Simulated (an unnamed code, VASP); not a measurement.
# One calculation of MgO, two programs

File INCAR:

```
SYSTEM = MgO
  PREC = Accurate
  ENCUT = 840
  EDIFF = 1E-6
  ISMEAR = 0
  SIGMA = 0.02
  LREAL = .False.
  LASPH = .True.
  NELM = 120
  ALGO = Normal
  ISIF = 2
  LWAVE = .False.
  LCHARG = .False.
  GGA = CA
  NBANDS = 15
  GGA_COMPAT = .False.
```

File KPOINTS:

```
regular mesh
0
Gamma
  12 12 8
  0 0 0
```

The input POSCAR:

```
MgO
1.0
    2.9380210000     -0.0146901050      0.0000000000
   -1.4817320050      2.5517460500      0.0000000000
    0.0000000000      0.0000000000      2.6796800000
Mg O
1 1
Direct
    0.0000000000      0.0000000000      0.0000000000
    0.3333333333      0.6666666667      0.5000000000
```

Input for the unnamed code:

```yaml
crystal:
  lattice:
    - [2.938021, -0.014690105, 0.0]
    - [-1.481732005, 2.55174605, 0.0]
    - [0.0, 0.0, 2.67968]
  atoms:
    - { symbol: Mg, position: [0.0, 0.0, 0.0] }
    - { symbol: O, position: [0.3333333333333333, 0.6666666666666666, 0.5] }
basis:
  ecutwfc: 510.0
kpoints:
  mp_grid:
    grid: [12, 12, 8]
hamiltonian:
  xc: lda
scf:
  occupations:
    method: gaussian
    width: 0.02
output:
  stress: true
```

Alike in both runs: task single point; functional LDA; k mesh 12 × 12 × 8; occupations gaussian, width 0.02 eV; no spin polarisation.

|  | VASP | unnamed code |
| --- | --- | --- |
| version | VASP 6.6.1 | unnamed code |
| potentials or method | VASP PAW LDA potentials, release 64 (Mg_sv, O), cutoff 840 eV | plane waves, PAW |
| valence electrons in the cell | 16 | 16 |

|  | VASP | unnamed code | unnamed code less VASP |
| --- | --- | --- | --- |
| pressure (GPa) | -9.0 | -9.3 | -0.30 |
| traceless stress, the component that is largest in VASP (GPa) | 1.15 | 1.14 | -0.006 |

LDA's correlation is that of Perdew and Zunger in VASP and of Perdew and Wang (1992) in the unnamed code.
